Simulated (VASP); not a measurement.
# CsRu4 in VASP: further runs

The runs below take CsRu4 through single point, with PBE.

Program: VASP 6.6.1. These are calculated values, not measurements. Logs are shortened: lines on timing, memory, paths and dates and some standing lists are left out, and cuts for length are marked.

## Step 1: The cell of the first run

The typed cell holds 5 atoms: a = 4.190 Å, b = 4.190 Å, c = 8.699 Å, α = 90.00°, β = 90.00°, γ = 119.97°.

## Step 2: Single point, PBE

INCAR

```
SYSTEM = CsRu4
PREC     = Accurate       ! precision mode
ENCUT    = 520            ! plane-wave cutoff, eV
EDIFF    = 1E-6           ! SCF threshold, eV
ISMEAR   = 0              ! smearing method
SIGMA    = 0.2            ! smearing width, eV
LREAL    = .False.        ! projectors in reciprocal space
LASPH    = .True.         ! aspherical terms in the spheres
NELM     = 60             ! most SCF steps
ALGO     = Fast           ! electronic algorithm
ISIF     = 2              ! what is computed and relaxed
LWAVE    = .False.        ! write WAVECAR
LCHARG   = .False.        ! write CHGCAR
GGA      = PE             ! functional
NBANDS   = 40             ! bands
```

KPOINTS

```
Automatic mesh
0
Gamma
  6 6 4
  0 0 0
```

POSCAR

```
CsRu4
1.0
    2.0962974144     -3.6283706072      0.0000000000
    2.0962974144      3.6283706072      0.0000000000
    0.0000000000      0.0000000000      8.6991620014
Cs Ru
1 4
Direct
    1.0000000000      0.0000000000      0.0000000000
    0.6667041914      0.3332958086      0.6317945742
    0.3332958086      0.6667041914      0.3682054258
    0.3332958086      0.6667041914      0.6317945742
    0.6667041914      0.3332958086      0.3682054258
```

Potentials or basis: VASP PAW PBE potentials, release 64 (Cs_sv, Ru_pv).

The run is started by

```sh
cat potpaw_PBE.64/Cs_sv/POTCAR potpaw_PBE.64/Ru_pv/POTCAR > POTCAR
mpirun -np 1 vasp_std > vasp.out
```

OUTCAR:

```text
SYSTEM = CsRu4
   PREC = Accurate
   ENCUT = 520
   EDIFF = 1E-6
   ISMEAR = 0
   LREAL = .False.
   LASPH = .True.
   NELM = 60
   ISIF = 2
   GGA = PE

 ion  position               nearest neighbor table
   1  0.000  0.000  0.000-
   2  0.667  0.333  0.632-   5 2.29   4 2.42   4 2.42   4 2.42   3 3.33   3 3.33   3 3.33
   3  0.333  0.667  0.368-   4 2.29   5 2.42   5 2.42   5 2.42   2 3.33   2 3.33   2 3.33
   4  0.333  0.667  0.632-   3 2.29   2 2.42   2 2.42   2 2.42   5 3.33   5 3.33   5 3.33
   5  0.667  0.333  0.368-   2 2.29   3 2.42   3 2.42   3 2.42   4 3.33   4 3.33   4 3.33

  LATTYP: Found a base centered orthorhombic cell.
 ALAT       =     4.1925948288
 B/A-ratio  =     1.7308472463
 C/A-ratio  =     2.0748873565

  Lattice vectors:

 A1 = (   2.0962974144,  -3.6283706072,   0.0000000000)
 A2 = (   2.0962974144,   3.6283706072,   0.0000000000)
 A3 = (   0.0000000000,   0.0000000000,   8.6991620014)

Analysis of symmetry for initial positions (statically):
=====================================================================
 Subroutine PRICEL returns:
 Original cell was already a primitive cell.

 Routine SETGRP: Setting up the symmetry group for a
 base centered orthorhombic supercell.

 Subroutine GETGRP returns: Found  8 space group operations
 (whereof  8 operations were pure point group operations)
 out of a pool of  8 trial point group operations.

The static configuration has the point symmetry D_2h.

Analysis of symmetry for dynamics (positions and initial velocities):
=====================================================================
 Subroutine PRICEL returns:
 Original cell was already a primitive cell.

 Routine SETGRP: Setting up the symmetry group for a
 base centered orthorhombic supercell.

 Subroutine GETGRP returns: Found  8 space group operations
 (whereof  8 operations were pure point group operations)
 out of a pool of  8 trial point group operations.

The dynamic configuration has the point symmetry D_2h.

 Subroutine INISYM returns: Found  8 space group operations
 (whereof  8 operations are pure point group operations),
 and found     1 'primitive' translations

----------------------------------------------------------------------------------------

                                     Primitive cell

  volume of cell :     132.3342

  direct lattice vectors                    reciprocal lattice vectors
     2.096297414 -3.628370607  0.000000000     0.238515774 -0.137802902  0.000000000
     2.096297414  3.628370607  0.000000000     0.238515774  0.137802902  0.000000000
     0.000000000  0.000000000  8.699162001     0.000000000  0.000000000  0.114953601

  length of vectors
     4.190410017  4.190410017  8.699162001     0.275462183  0.275462183  0.114953601

  position of ions in fractional coordinates (direct lattice)
     0.000000000  0.000000000  0.000000000
     0.666704191  0.333295809  0.631794574
     0.333295809  0.666704191  0.368205426
     0.333295809  0.666704191  0.631794574
     0.666704191  0.333295809  0.368205426

  ion indices of the primitive-cell ions
   primitive index   ion index
                 1           1
                 2           2
                 3           3
                 4           4
                 5           5

----------------------------------------------------------------------------------------

 KPOINTS: Automatic mesh

Automatic generation of k-mesh.
 Grid dimensions read from file:
 generate k-points for:    6    6    4

 Generating k-lattice:

  Cartesian coordinates                     Fractional coordinates (reciprocal lattice)
     0.039752629 -0.022967150  0.000000000     0.166666667  0.000000000  0.000000000
     0.039752629  0.022967150  0.000000000     0.000000000  0.166666667  0.000000000
     0.000000000  0.000000000  0.028738400     0.000000000  0.000000000  0.250000000

  Length of vectors
     0.045910364  0.045910364  0.028738400

  Shift w.r.t. Gamma in fractional coordinates (k-lattice)
     0.000000000  0.000000000  0.000000000

 Subroutine IBZKPT returns following result:
 ===========================================

 Found     39 irreducible k-points:

 Following reciprocal coordinates:
            Coordinates               Weight
  0.000000  0.000000  0.000000      1.000000
  0.166667  0.000000  0.000000      4.000000
  0.333333  0.000000  0.000000      4.000000
  0.500000  0.000000  0.000000      2.000000
  0.166667  0.166667  0.000000      2.000000
  0.333333  0.166667  0.000000      4.000000
[... 16 lines left out ...]
  0.333333  0.333333  0.250000      4.000000
  0.500000  0.333333  0.250000      8.000000
 [... further k-points ...]
   k-points           NKPTS =     39   k-points in BZ     NKDIM =     39   number of bands    NBANDS=     40
   number of dos      NEDOS =    301   number of ions     NIONS =      5
   total plane-waves  NPLWV =  71680
   dimension x,y,z NGX =    32 NGY =   32 NGZ =   70
   dimension x,y,z NGXF=    64 NGYF=   64 NGZF=  140
   ions per type =               1   4
   NGX,Y,Z   is equivalent  to a cutoff of  12.70, 12.70, 13.38 a.u.
   NGXF,Y,Z  is equivalent  to a cutoff of  25.39, 25.39, 26.75 a.u.
 SYSTEM =  CsRu4
   PREC   = accura    normal or accurate (medium, high low for compatibility)
   ISTART =      0    job   : 0-new  1-cont  2-samecut
   ICHARG =      2    charge: 1-file 2-atom 10-const
   ISPIN  =      1    spin polarized calculation?
   LNONCOLLINEAR =      F non collinear calculations
   LSORBIT =      F    spin-orbit coupling
   LASPH  =      T    aspherical Exc in radial PAW
   ENCUT  =  520.0 eV  38.22 Ry    6.18 a.u.   7.79  7.79 16.17*2*pi/ulx,y,z
   NELM   =     60;   NELMIN=  2; NELMDL= -5     # of ELM steps
   EDIFF  = 0.1E-05   stopping-criterion for ELM
   LREAL  =      F    real-space projection
   EDIFFG = 0.1E-04   stopping-criterion for IOM
   NSW    =      0    number of steps for IOM
   IBRION =     -1    ionic relax: 0-MD 1-quasi-New 2-CG
   NFREE  =      0    steps in history (QN), initial steepest desc. (CG)
   ISIF   =      2    stress and relaxation
   ISYM   =      2    0-nonsym 1-usesym 2-fastsym
   POTIM  = 0.5000    time-step for ionic-motion
   TEBEG  =    0.0;   TEEND  =   0.0 temperature during run
   PSTRESS=    0.0 pullay stress
   NELECT =      65.0000    total number of electrons
   NUPDOWN=      -1.0000    fix difference up-down
   EMIN   =  10.00;   EMAX   =-10.00  energy-range for DOS
   EFERMI =   0.00;   METHOD = LEGACY
   ISMEAR =     0;   SIGMA  =   0.20  broadening in eV -4-tet -1-fermi 0-gaus
   EFERMI_NEDOS =   21; number of points for ismear=-14 and -15
   IALGO  =     68    algorithm
   IMIX   =      4    mixing-type and parameters
     AMIX     =   0.40;   BMIX     =  1.00
     AMIX_MAG =   1.60;   BMIX_MAG =  1.00
  volume/ion in A,a.u.               =      26.47       178.61
  Fermi-wavevector in a.u.,A,eV,Ry     =   1.291681  2.440923 22.700505  1.668440
  Thomas-Fermi vector in A             =   2.423436
   LORBIT       =      0    0 simple, 1 ext, 2 COOP (PROOUT), +10 PAW based schemes
   GGA     = PE    functional components
   LHFCALC =     F    Hartree Fock is set to
   AEXX    =    0.0000 exact exchange contribution
   IVDW    =     0    specifies the selected vdW correction
   LEPSILON=     F    determine dielectric tensor
   LRPA    =     F    only Hartree local field effects (RPA)
 non-spin polarized calculation
 RMM-DIIS sequential band-by-band and
 Gauss-broadening in eV      SIGMA  =   0.20
  energy-cutoff  :      520.00
  volume of cell :      132.33
 maximum number of plane-waves:      3594
   NGX = 15   NGY = 15   NGZ = 33

 number of electron      65.0000007 magnetization

 Free energy of the ion-electron system (eV)
  ---------------------------------------------------
  ext. energy  EPLUGINS =         0.00000000
  ---------------------------------------------------
  free energy    TOTEN  =       -33.27305022 eV

  energy without entropy =      -33.20086065  energy(sigma->0) =      -33.23695543

 E-fermi :   5.0127     XC(G=0):  -9.9690

 val. band max:        5.0113090996   @ k =   0.5000   0.5000   0.5000
 cond. band min:       5.0179774337   @ k =   0.0000   0.0000   0.0000
 fundamental gap:      0.0066683341
 Fermi energy:         5.0126586591

 k-point     1 :       0.0000    0.0000    0.0000
  band No.  band energies     occupation
      1     -38.1331      2.00000
      2     -38.0720      2.00000
      3     -38.0719      2.00000
      4     -37.9242      2.00000
      5     -37.9241      2.00000
      6     -37.8622      2.00000
[... 32 lines left out ...]
     39       7.4811      0.00000
     40       7.8639      0.00000

 k-point     2 :       0.1667    0.0000    0.0000
  band No.  band energies     occupation
      1     -38.1173      2.00000
      2     -38.0921      2.00000
      3     -38.0270      2.00000
      4     -37.9434      2.00000
      5     -37.8801      2.00000
      6     -37.8781      2.00000
[... 32 lines left out ...]
     39       7.3759      0.00000
     40       8.4445      0.00000

 k-point     3 :       0.3333    0.0000    0.0000
  band No.  band energies     occupation
      1     -38.1301      2.00000
      2     -38.0765      2.00000
      3     -37.9795      2.00000
      4     -37.9287      2.00000
      5     -37.9082      2.00000
      6     -37.7725      2.00000
[... 32 lines left out ...]
     39       7.2531      0.00000
     40       8.3644      0.00000

 k-point     4 :       0.5000    0.0000    0.0000
  band No.  band energies     occupation
      1     -38.1480      2.00000
      2     -38.0437      2.00000
      3     -37.9965      2.00000
      4     -37.9544      2.00000
      5     -37.8419      2.00000
      6     -37.7001      2.00000
[... 32 lines left out ...]
     39       7.5910      0.00000
     40       7.9873      0.00000
[... 772 lines left out ...]
     39       7.3013      0.00000
     40       8.2981      0.00000

 k-point    23 :       0.3333    0.3333    0.2500
  band No.  band energies     occupation
      1     -38.1876      2.00000
      2     -38.0340      2.00000
      3     -37.9989      2.00000
      4     -37.9987      2.00000
      5     -37.6075      2.00000
      6     -37.6062      2.00000
[... 32 lines left out ...]
     39       7.7861      0.00000
     40       7.7885      0.00000

 k-point    24 :       0.5000    0.3333    0.2500
  band No.  band energies     occupation
      1     -38.1648      2.00000
      2     -38.0436      2.00000
      3     -38.0124      2.00000
      4     -37.9541      2.00000
      5     -37.7998      2.00000
      6     -37.6598      2.00000
[... 32 lines left out ...]
     39       7.7558      0.00000
     40       8.0341      0.00000

 [... further k-points ...]

------------------------ aborting loop because EDIFF is reached ----------------------------------------

  FORCE on cell =-STRESS in cart. coord.  units (eV):
  Direction    XX          YY          ZZ          XY          YZ          ZX
  --------------------------------------------------------------------------------------
  -------------------------------------------------------------------------------------
  Total        0.1037922      0.1028180      0.6914962      0.0000000      0.0000000      0.0000000
  in kB        1.2566179      1.2448241      8.3719852      0.0000000      0.0000000      0.0000000
  external PRESSURE =       3.6244757 kB  Pullay stress =       0.0000000 kB

 VOLUME and BASIS-vectors are now :
 -----------------------------------------------------------------------------
  energy-cutoff  :      520.00
  volume of cell :      132.33
      direct lattice vectors                 reciprocal lattice vectors
     2.096297414 -3.628370607  0.000000000     0.238515774 -0.137802902  0.000000000
     2.096297414  3.628370607  0.000000000     0.238515774  0.137802902  0.000000000
     0.000000000  0.000000000  8.699162001     0.000000000  0.000000000  0.114953601

 POSITION                                       TOTAL-FORCE (eV/Angst)
 -----------------------------------------------------------------------------------
      0.00000      0.00000      0.00000         0.000000      0.000000      0.000000
      2.09630     -1.20973      5.49608         0.000000     -0.001267      0.167945
      2.09630      1.20973      3.20308         0.000000      0.001267     -0.167945
      2.09630      1.20973      5.49608         0.000000      0.001267      0.167945
      2.09630     -1.20973      3.20308         0.000000     -0.001267     -0.167945
 -----------------------------------------------------------------------------------
    total drift:                                0.000000      0.000000      0.000000

  FREE ENERGIE OF THE ION-ELECTRON SYSTEM (eV)
  ---------------------------------------------------
  free  energy   TOTEN  =       -33.2730502153 eV

  energy  without entropy=      -33.2008606542  energy(sigma->0) =      -33.23695543
```

It took 2.4 min on 1 thread of Intel Xeon 6975P-C (Granite Rapids), shared host; peak memory 0.34 GiB.

Results:

```
Free energy            : -33.2731 eV
Pressure               : 0.4 GPa
Largest force          : 0.168 eV/Å
Band gap on the k mesh : zero (an odd number of electrons rules out a gap without spin polarisation)
```

Forces in eV/Å, atoms in the order of the input:
```
Cs   0.000  0.000  0.000
Ru   0.000 -0.001  0.168
Ru   0.000  0.001 -0.168
Ru   0.000  0.001  0.168
Ru   0.000 -0.001 -0.168
```

Stress tensor (GPa, compression positive):
```
0.13 0.00 0.00
0.00 0.12 0.00
0.00 0.00 0.84
```

Levels at points of the mesh, in eV from the Fermi level:
| k point | band 29 | band 30 | band 31 | band 32 | band 33 | band 34 | band 35 | band 36 |
| --- | --- | --- | --- | --- | --- | --- | --- | --- |
| (0.00, 0.00, 0.00) | -1.27 | -1.26 | -0.91 | -0.91 | -0.73 | -0.73 | 0.01 | 0.08 |
| (0.50, 0.00, 0.00) | -1.19 | -0.75 | -0.55 | -0.44 | 0.94 | 0.98 | 1.32 | 1.61 |
| (0.50, 0.50, 0.00) | -1.19 | -0.74 | -0.54 | -0.44 | 0.94 | 0.97 | 1.32 | 1.61 |
| (0.00, 0.00, 0.50) | -1.27 | -1.25 | -1.24 | -0.94 | -0.94 | -0.75 | -0.74 | 1.44 |
| (0.50, 0.00, 0.50) | -1.34 | -0.44 | -0.35 | 0.00 | 0.72 | 0.98 | 1.32 | 1.79 |
| (0.50, 0.50, 0.50) | -1.34 | -0.43 | -0.35 | 0.00 | 0.72 | 0.97 | 1.32 | 1.79 |

Caveat: spin-orbit coupling is left out, which moves the levels of the heavy elements.

(Continued in part 2 of 2.)

The gap in the log of VASP goes by the Fermi energy; the results here count the filled bands.